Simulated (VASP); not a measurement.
# Cd (P6_3/mmc) in VASP: single point with r2SCAN

Aim: the single point of Cd with r2SCAN.

All numbers are computed with VASP 6.6.1; they aren't measurements. Logs are shortened: lines on timing, memory, paths and dates and some standing lists are left out, and cuts for length are marked.

## (1) The cell of the first run

It takes space group P6_3/mmc (No. 194, hexagonal). The conventional cell has a = 2.961 Å, b = 2.961 Å, c = 11.655 Å, α = 90.00°, β = 90.00°, γ = 120.00°. Cd (site symmetry -3m) has 12 Cd at 2.96 to 3.38 Å within 3.9 Å. Within 3.9 Å of Cd (site symmetry -6m2) lie 12 Cd at 2.96 to 3.38 Å.

## (2) Single point, r2SCAN

The input, POSCAR:

```
Cd
1.0
    2.9612930660      0.0000000000      0.0000000000
   -1.4806465330      2.5645550232      0.0000000000
    0.0000000000      0.0000000000     11.6546198267
Cd
4
Direct
    0.0000000000      0.0000000000      0.0000000000
    0.3333333333      0.6666666667      0.2500000000
    0.0000000000      0.0000000000      0.5000000000
    0.6666666667      0.3333333333      0.7500000000
```

The input, INCAR.step1:

```
SYSTEM = Cd
  PREC = Accurate
  ENCUT = 520
  ISMEAR = 0
  SIGMA = 0.1
  LREAL = .False.
  LASPH = .True.
  NELM = 60
  NBANDS = 32
  GGA = PE
  ALGO = Normal
  EDIFF = 1E-4
  LWAVE = .True.
  LCHARG = .False.
```

The input, INCAR.step2:

```
SYSTEM = Cd
  PREC = Accurate
  ENCUT = 520
  EDIFF = 1E-6
  ISMEAR = 0
  SIGMA = 0.1
  LREAL = .False.
  LASPH = .True.
  NELM = 60
  ALGO = Normal
  ISIF = 2
  LWAVE = .False.
  LCHARG = .True.
  METAGGA = R2SCAN
  LMIXTAU = .True.
  LELF = .True.
  LVHAR = .True.
  NBANDS = 32
  ISTART = 1
```

The input, KPOINTS:

```
regular mesh
0
Gamma
  18 18 4
  0 0 0
```

Potentials or basis: VASP PAW PBE potentials, release 64 (Cd).

The run is started by

```bash
> cat potpaw_PBE.64/Cd/POTCAR > POTCAR
> cp INCAR.step1 INCAR
> mpirun -np 1 vasp_std > vasp.out
> cp INCAR.step2 INCAR
> mpirun -np 1 vasp_std > vasp.out
```

OUTCAR:

```text
SYSTEM = Cd
   PREC = Accurate
   ENCUT = 520
   EDIFF = 1E-6
   ISMEAR = 0
   LREAL = .False.
   LASPH = .True.
   NELM = 60
   ISIF = 2
   METAGGA = R2SCAN
   ISTART = 1

 ion  position               nearest neighbor table
   1  0.000  0.000  0.000-   2 3.38   4 3.38   2 3.38   4 3.38   4 3.38   2 3.38
   2  0.333  0.667  0.250-   1 3.38   3 3.38   1 3.38   3 3.38   1 3.38   3 3.38
   3  0.000  0.000  0.500-   2 3.38   4 3.38   2 3.38   4 3.38   4 3.38   2 3.38
   4  0.667  0.333  0.750-   1 3.38   3 3.38   1 3.38   3 3.38   1 3.38   3 3.38

  LATTYP: Found a hexagonal cell.
 ALAT       =     2.9612930660
 C/A-ratio  =     3.9356522867

  Lattice vectors:

 A1 = (   2.9612930660,   0.0000000000,   0.0000000000)
 A2 = (  -1.4806465330,   2.5645550232,   0.0000000000)
 A3 = (   0.0000000000,   0.0000000000,  11.6546198267)

Analysis of symmetry for initial positions (statically):
=====================================================================
 Subroutine PRICEL returns:
 Original cell was already a primitive cell.

 Routine SETGRP: Setting up the symmetry group for a
 hexagonal supercell.

 Subroutine GETGRP returns: Found 24 space group operations
 (whereof 12 operations were pure point group operations)
 out of a pool of 24 trial point group operations.

The static configuration has the point symmetry D_3d.
 The point group associated with its full space group is D_6h.

Analysis of symmetry for dynamics (positions and initial velocities):
=====================================================================
 Subroutine PRICEL returns:
 Original cell was already a primitive cell.

 Routine SETGRP: Setting up the symmetry group for a
 hexagonal supercell.

 Subroutine GETGRP returns: Found 24 space group operations
 (whereof 12 operations were pure point group operations)
 out of a pool of 24 trial point group operations.

The dynamic configuration has the point symmetry D_3d.
 The point group associated with its full space group is D_6h.

 Subroutine INISYM returns: Found 24 space group operations
 (whereof 12 operations are pure point group operations),
 and found     1 'primitive' translations

----------------------------------------------------------------------------------------

                                     Primitive cell

  volume of cell :      88.5098

  direct lattice vectors                    reciprocal lattice vectors
     2.961293066  0.000000000  0.000000000     0.337690319  0.194965597  0.000000000
    -1.480646533  2.564555023  0.000000000     0.000000000  0.389931193  0.000000000
     0.000000000  0.000000000 11.654619827     0.000000000  0.000000000  0.085802885

  length of vectors
     2.961293066  2.961293066 11.654619827     0.389931193  0.389931193  0.085802885

  position of ions in fractional coordinates (direct lattice)
     0.000000000  0.000000000  0.000000000
     0.333333333  0.666666667  0.250000000
     0.000000000  0.000000000  0.500000000
     0.666666667  0.333333333  0.750000000

  ion indices of the primitive-cell ions
   primitive index   ion index
                 1           1
                 2           2
                 3           3
                 4           4

----------------------------------------------------------------------------------------

 KPOINTS: regular mesh

Automatic generation of k-mesh.
 Grid dimensions read from file:
 generate k-points for:   18   18    4

 Generating k-lattice:

  Cartesian coordinates                     Fractional coordinates (reciprocal lattice)
     0.018760573  0.010831422  0.000000000     0.055555556 -0.000000000  0.000000000
     0.000000000  0.021662844  0.000000000     0.000000000  0.055555556  0.000000000
     0.000000000  0.000000000  0.021450721     0.000000000  0.000000000  0.250000000

  Length of vectors
     0.021662844  0.021662844  0.021450721

  Shift w.r.t. Gamma in fractional coordinates (k-lattice)
     0.000000000  0.000000000  0.000000000

 Subroutine IBZKPT returns following result:
 ===========================================

 Found    111 irreducible k-points:

 Following reciprocal coordinates:
            Coordinates               Weight
  0.000000  0.000000  0.000000      1.000000
  0.055556  0.000000  0.000000      6.000000
  0.111111  0.000000  0.000000      6.000000
  0.166667 -0.000000  0.000000      6.000000
  0.222222  0.000000  0.000000      6.000000
  0.277778  0.000000  0.000000      6.000000
[... 16 lines left out ...]
  0.333333  0.111111  0.000000     12.000000
  0.388889  0.111111  0.000000     12.000000
 [... further k-points ...]
   k-points           NKPTS =    111   k-points in BZ     NKDIM =    111   number of bands    NBANDS=     32
   number of dos      NEDOS =    301   number of ions     NIONS =      4
   total plane-waves  NPLWV =  51840
   dimension x,y,z NGX =    24 NGY =   24 NGZ =   90
   dimension x,y,z NGXF=    48 NGYF=   48 NGZF=  180
   ions per type =               4
   NGX,Y,Z   is equivalent  to a cutoff of  13.47, 13.47, 12.84 a.u.
   NGXF,Y,Z  is equivalent  to a cutoff of  26.95, 26.95, 25.68 a.u.
 SYSTEM =  Cd
   PREC   = accura    normal or accurate (medium, high low for compatibility)
   ISTART =      1    job   : 0-new  1-cont  2-samecut
   ICHARG =      0    charge: 1-file 2-atom 10-const
   ISPIN  =      1    spin polarized calculation?
   LNONCOLLINEAR =      F non collinear calculations
   LSORBIT =      F    spin-orbit coupling
   LASPH  =      T    aspherical Exc in radial PAW
   ENCUT  =  520.0 eV  38.22 Ry    6.18 a.u.   5.51  5.51 21.67*2*pi/ulx,y,z
   NELM   =     60;   NELMIN=  2; NELMDL=  0     # of ELM steps
   EDIFF  = 0.1E-05   stopping-criterion for ELM
   LREAL  =      F    real-space projection
   EDIFFG = 0.1E-04   stopping-criterion for IOM
   NSW    =      0    number of steps for IOM
   IBRION =     -1    ionic relax: 0-MD 1-quasi-New 2-CG
   NFREE  =      0    steps in history (QN), initial steepest desc. (CG)
   ISIF   =      2    stress and relaxation
   ISYM   =      2    0-nonsym 1-usesym 2-fastsym
   POTIM  = 0.5000    time-step for ionic-motion
   TEBEG  =    0.0;   TEEND  =   0.0 temperature during run
   PSTRESS=    0.0 pullay stress
   NELECT =      48.0000    total number of electrons
   NUPDOWN=      -1.0000    fix difference up-down
   EMIN   =  10.00;   EMAX   =-10.00  energy-range for DOS
   EFERMI =   0.00;   METHOD = LEGACY
   ISMEAR =     0;   SIGMA  =   0.10  broadening in eV -4-tet -1-fermi 0-gaus
   EFERMI_NEDOS =   21; number of points for ismear=-14 and -15
   IALGO  =     38    algorithm
   IMIX   =      4    mixing-type and parameters
     AMIX     =   0.40;   BMIX     =  1.00
     AMIX_MAG =   1.60;   BMIX_MAG =  1.00
  volume/ion in A,a.u.               =      22.13       149.32
  Fermi-wavevector in a.u.,A,eV,Ry     =   1.335031  2.522843 24.249775  1.782308
  Thomas-Fermi vector in A             =   2.463767
   LORBIT       =      0    0 simple, 1 ext, 2 COOP (PROOUT), +10 PAW based schemes
   METAGGA = R2SCAN    functional components
   LHFCALC =     F    Hartree Fock is set to
   AEXX    =    0.0000 exact exchange contribution
   IVDW    =     0    specifies the selected vdW correction
   LEPSILON=     F    determine dielectric tensor
   LRPA    =     F    only Hartree local field effects (RPA)
 non-spin polarized calculation
 Gauss-broadening in eV      SIGMA  =   0.10
  energy-cutoff  :      520.00
  volume of cell :       88.51
 maximum number of plane-waves:      2433
 NGX is ok and might be reduce to    24
   NGX = 11   NGY = 11   NGZ = 43

 number of electron      47.9999999 magnetization

 Free energy of the ion-electron system (eV)
  ---------------------------------------------------
  ext. energy  EPLUGINS =         0.00000000
  ---------------------------------------------------
  free energy    TOTEN  =       -80.38138160 eV

  energy without entropy =      -80.37753724  energy(sigma->0) =      -80.37945942

 E-fermi :   2.7683     XC(G=0): -11.6404

 val. band max:        2.7674174791   @ k =   0.3889   0.2222   0.0000
 cond. band min:       2.7691297565   @ k =   0.3889   0.2222   0.0000
 fundamental gap:      0.0017122774
 Fermi energy:         2.7682669631

 k-point     1 :       0.0000    0.0000    0.0000
  band No.  band energies     occupation
      1      -7.5854      2.00000
      2      -7.4830      2.00000
      3      -7.4804      2.00000
      4      -7.3763      2.00000
      5      -6.9089      2.00000
      6      -6.9089      2.00000
[... 24 lines left out ...]
     31      18.4765      0.00000
     32      18.6581      0.00000

 k-point     2 :       0.0556    0.0000    0.0000
  band No.  band energies     occupation
      1      -7.5494      2.00000
      2      -7.4469      2.00000
      3      -7.4449      2.00000
      4      -7.3409      2.00000
      5      -6.9231      2.00000
      6      -6.9088      2.00000
[... 24 lines left out ...]
     31      17.8429      0.00000
     32      17.9046      0.00000

 k-point     3 :       0.1111    0.0000    0.0000
  band No.  band energies     occupation
      1      -7.4563      2.00000
      2      -7.3570      2.00000
      3      -7.3562      2.00000
      4      -7.2564      2.00000
      5      -6.9565      2.00000
      6      -6.9420      2.00000
[... 24 lines left out ...]
     31      16.0194      0.00000
     32      16.9286      0.00000

 k-point     4 :       0.1667   -0.0000    0.0000
  band No.  band energies     occupation
      1      -7.3719      2.00000
      2      -7.2812      2.00000
      3      -7.2783      2.00000
      4      -7.1803      2.00000
      5      -6.9966      2.00000
      6      -6.9597      2.00000
[... 654 lines left out ...]
     31      10.5339      0.00000
     32      10.9506      0.00000

 k-point    23 :       0.3333    0.1111    0.0000
  band No.  band energies     occupation
      1      -7.5187      2.00000
      2      -7.4270      2.00000
      3      -7.4230      2.00000
      4      -7.3632      2.00000
      5      -7.2487      2.00000
      6      -7.1394      2.00000
[... 24 lines left out ...]
     31      10.0064      0.00000
     32      10.1303      0.00000

 k-point    24 :       0.3889    0.1111    0.0000
  band No.  band energies     occupation
      1      -7.5712      2.00000
      2      -7.4789      2.00000
      3      -7.4728      2.00000
      4      -7.4172      2.00000
      5      -7.3094      2.00000
      6      -7.1834      2.00000
[... 24 lines left out ...]
     31       9.8203      0.00000
     32      10.6431      0.00000

 [... further k-points ...]

------------------------ aborting loop because EDIFF is reached ----------------------------------------

  FORCE on cell =-STRESS in cart. coord.  units (eV):
  Direction    XX          YY          ZZ          XY          YZ          ZX
  --------------------------------------------------------------------------------------
  -------------------------------------------------------------------------------------
  Total        0.1848741      0.1848741      0.0942793      0.0000000     -0.0000000      0.0000000
  in kB        3.3465326      3.3465326      1.7066139      0.0000000     -0.0000000      0.0000000
  external PRESSURE =       2.7998930 kB  Pullay stress =       0.0000000 kB

 VOLUME and BASIS-vectors are now :
 -----------------------------------------------------------------------------
  energy-cutoff  :      520.00
  volume of cell :       88.51
      direct lattice vectors                 reciprocal lattice vectors
     2.961293066  0.000000000  0.000000000     0.337690319  0.194965597  0.000000000
    -1.480646533  2.564555023  0.000000000     0.000000000  0.389931193  0.000000000
     0.000000000  0.000000000 11.654619827     0.000000000  0.000000000  0.085802885

 POSITION                                       TOTAL-FORCE (eV/Angst)
 -----------------------------------------------------------------------------------
      0.00000      0.00000      0.00000        -0.000000      0.000000      0.000000
     -0.00000      1.70970      2.91365         0.000000      0.000000      0.000000
      0.00000      0.00000      5.82731        -0.000000      0.000000      0.000000
      1.48065      0.85485      8.74096        -0.000000     -0.000000     -0.000000
 -----------------------------------------------------------------------------------
    total drift:                               -0.000000      0.000000     -0.000000

  FREE ENERGIE OF THE ION-ELECTRON SYSTEM (eV)
  ---------------------------------------------------
  free  energy   TOTEN  =       -80.3813816040 eV

  energy  without entropy=      -80.3775372404  energy(sigma->0) =      -80.37945942
```

Wall time 37 min (1 thread of Oxide Virtual Turin-like, shared host); peak memory 0.34 GiB.

What came out:

- Free energy: -80.3814 eV
- Pressure: 0.3 GPa
- Band gap on the k mesh: zero (band 24 reaches 4.46 eV, above the bottom of band 25 at -0.33 eV)

Stress tensor (GPa, compression positive):
```
0.33 0.00 0.00
0.00 0.33 0.00
0.00 0.00 0.17
```

Levels at points of the mesh, in eV from the Fermi level:
```tsv
k point	band 22	band 23	band 24	band 25	band 26	band 27
(0.00, 0.00, 0.00)	-7.57	-7.57	-3.67	-3.09	3.15	3.15
(0.50, 0.00, 0.00)	-1.90	-1.49	-1.28	0.11	0.20	2.15
(0.00, 0.00, 0.50)	-8.64	-5.81	-5.81	-0.36	-0.36	6.98
(0.50, 0.00, 0.50)	-2.03	-1.50	-1.50	0.63	0.63	1.60
```

Caveat: the PAW data sets were made with another functional, which shifts forces and pressure a little.
